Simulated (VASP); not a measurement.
The system is Hf.

```
Hf
1.0
    -1.77360    1.77360    1.77360
     1.77360   -1.77360    1.77360
     1.77360    1.77360   -1.77360
Hf
1
Direct
  0.00000 0.00000 0.00000
```

Base run:

* Program: VASP 6.6.1
* Functional: PBE
* Potentials or basis: VASP PAW PBE potentials, release 64 (Hf_pv)
* Cutoff: 520 eV
* k mesh: 16 × 16 × 16
* Occupations: fermi-dirac, width 0.28 eV
* Spin: no spin polarisation

Its results: band gap on the k mesh zero (band 5 reaches 6.13 eV, above the bottom of band 6 at 3.85 eV); pressure 1.4 GPa.

**Question.** The run is repeated on the same cell with these changes: occupations from fermi-dirac, width 0.28 eV to tetrahedron. What comes out?

**Answer.** Band gap on the k mesh zero (band 5 reaches 6.12 eV, above the bottom of band 6 at 3.85 eV); pressure -0.5 GPa.

Caveats: spin-orbit coupling is left out, which moves the levels of the heavy elements; tetrahedron occupations give inexact forces and stress in metals (some runs).

Time and hardware: of two timed runs behind this (PBE single point), the shorter needed 34 s of wall time and the longer 43 s, on one MPI rank of Intel Xeon 6975P-C. Launch command: `mpirun -np 1 vasp_std > vasp.out`. The hosts were shared with other jobs.
